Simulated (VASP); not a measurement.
Ag, 1 atom in the cell. It takes space group Fm-3m (No. 225, cubic). Conventional cell: a = 4.054 Å, b = 4.054 Å, c = 4.054 Å, α = 90.00°, β = 90.00°, γ = 90.00°. Ag (site symmetry m-3m) has 12 Ag at 2.87 Å within 3.8 Å. 

* Program: VASP 6.6.1
* Task: single point
* Functional: PBEsol
* Potentials or basis: VASP PAW PBE potentials, release 64 (Ag)
* Cutoff: 500 eV
* k mesh: 20 × 20 × 20
* Occupations: fermi-dirac, width 0.1 eV
* Spin: no spin polarisation
* Dipole correction: no
* Further INCAR settings: ALGO = Normal; EDIFF = 1e-06; NBANDS = 12

Potentials or basis: VASP PAW PBE potentials, release 64 (Ag).

Command:

```console
$ cat potpaw_PBE.64/Ag/POTCAR > POTCAR
$ mpirun -np 1 vasp_std > vasp.out
```

Hardware: 1 thread of Intel Xeon 8259CL, on a shared host.

Q: Estimate the wall time of this run.

A: Wall time 65 s on 1 thread of Intel Xeon 8259CL (shared host), peak memory 0.18 GiB. Counts: scf iterations 11, k points 256.
